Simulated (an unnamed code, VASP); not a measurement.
## Ir: VASP beside the unnamed code

Contents of POSCAR:

```
Ir
1.0
    0.0000000000      1.9282864624      1.9282864624
    1.9282864624      0.0000000000      1.9282864624
    1.9282864624      1.9282864624      0.0000000000
Ir
1
Direct
    0.0000000000      0.0000000000      0.0000000000
```

File INCAR.step1:

```
SYSTEM = Ir
PREC = Accurate ; ENCUT = 520
EDIFF = 1E-5 ; ISMEAR = -1
SIGMA = 0.05 ; LREAL = .FALSE.
LASPH = .TRUE. ; NELM = 100
ALGO = Normal ; ISIF = 2
LWAVE = .TRUE. ; LCHARG = .FALSE.
GGA = PE ; NBANDS = 10
```

INCAR.step2

```
SYSTEM = Ir
PREC = Accurate ; ENCUT = 520
EDIFF = 1E-7 ; ISMEAR = -1
SIGMA = 0.05 ; LREAL = .FALSE.
LASPH = .TRUE. ; NELM = 100
ALGO = Normal ; ISIF = 2
LWAVE = .FALSE. ; LCHARG = .FALSE.
GGA = PE ; LHFCALC = .TRUE.
AEXX = 0.25 ; PRECFOCK = Normal
ISTART = 1 ; NBANDS = 10
```

Contents of KPOINTS:

```
Automatic mesh
0
G
  8 8 8
  0 0 0
```

The input input:

```
crystal:
  lattice:
    - [0.0, 1.9282864624, 1.9282864624]
    - [1.9282864624, 0.0, 1.9282864624]
    - [1.9282864624, 1.9282864624, 0.0]
  atoms:
    - { symbol: Ir, position: [0.0, 0.0, 0.0] }
hamiltonian:
  xc: pbe0
  pseudopotentials: { kind: paw }
kpoints:
  mp_grid: { grid: [8, 8, 8] }
scf:
  occupations: { method: fermi_dirac, width: 0.05 }
output:
  forces: true
  stress: true
  eigenvalues: true
```

Alike in both runs: task single point; functional PBE0; k mesh 8 × 8 × 8; occupations fermi-dirac, width 0.05 eV; no spin polarisation.

|  | VASP | unnamed code |
| --- | --- | --- |
| version | VASP 6.6.1 | unnamed code |
| potentials or method | VASP PAW PBE potentials, release 64 (Ir) | unnamed-code PAW |
| plane-wave cutoff (eV) | 520 | 420 |
| valence electrons in the cell | 9 | 17 |

```csv
,VASP,unnamed code,unnamed code less VASP
gap on the k mesh at the Fermi level (eV),none,none,-
pressure (GPa),-5.4,-7.6,-2.18
```

A gap of «none» marks a metal or a gap that the smearing closes. The functional is the same, so the differences come from potentials, cutoffs and numerics. VASP's potentials hold 9 valence electrons a cell and the unnamed code's 17, so a difference there can come from the potentials and not from the codes.

Neither program's run includes spin-orbit coupling.

Time and hardware:

|  | VASP | unnamed code |
| --- | --- | --- |
| wall time | not given | 19 s |
| run on | 1 core | 2 threads |
| processor | Intel Xeon 8259CL | AMD EPYC 7R13 (Zen 3) |
| GPUs | none | 1 NVIDIA H100 GPU |
| launch command | `mpirun -np 1 vasp_std > vasp.out` | not recorded |

Each time is that of a single run on a shared host, so it is rough. A time includes anything else that the run computed. The unnamed code was a development build. These times show the scale of the cost.
